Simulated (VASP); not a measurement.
A run of VASP 6.6.1:

Contents of INCAR:

```
PREC = Accurate ; ENCUT = 600
EDIFF = 1E-6 ; ISMEAR = 0
SIGMA = 0.1 ; LREAL = False
LASPH = True ; NELM = 100
ALGO = Normal ; ISIF = 3
LWAVE = False ; LCHARG = False
GGA = PE ; IBRION = 2
NSW = 100 ; EDIFFG = -0.01
```

Contents of KPOINTS:

```
Automatic mesh
0
Gamma
  12 12 4
```

File POSCAR:

```
Li3H2
1.0
    5.6358399281     -1.3449975180      0.0000000000
    5.6358399281      1.3449975180      0.0000000000
   -4.2848907569      0.0000000000      7.4286375600
Li H
6 4
Direct
    0.8648331906      0.8648331906      0.5241750003
    0.1351668094      0.1351668094      0.4758249997
    0.6389933627      0.6389933627      0.1965074184
    0.3610066373      0.3610066373      0.8034925816
    0.8943671110      0.8943671110      0.1614437835
    0.1056328890      0.1056328890      0.8385562165
    0.5164324605      0.5164324605      0.3030280702
    0.4835675395      0.4835675395      0.6969719298
    0.2465911863      0.2465911863      0.3564063642
    0.7534088137      0.7534088137      0.6435936358
```

Potentials or basis: VASP PAW PBE potentials, release 64 (Li_sv, H).

Run with:

```sh
$ cat potpaw_PBE.64/Li_sv/POTCAR potpaw_PBE.64/H/POTCAR > POTCAR
$ mpirun -np 1 vasp_std > vasp.out
```

Hardware: 1 thread of Intel Xeon 8259CL (shared host).

**Question.** How long does it take, and how much memory?

**Answer.** Run time: 110 min on 1 thread of Intel Xeon 8259CL (shared host), peak memory 0.62 GiB. Counts: scf iterations 67, k points 164, ion steps 12.
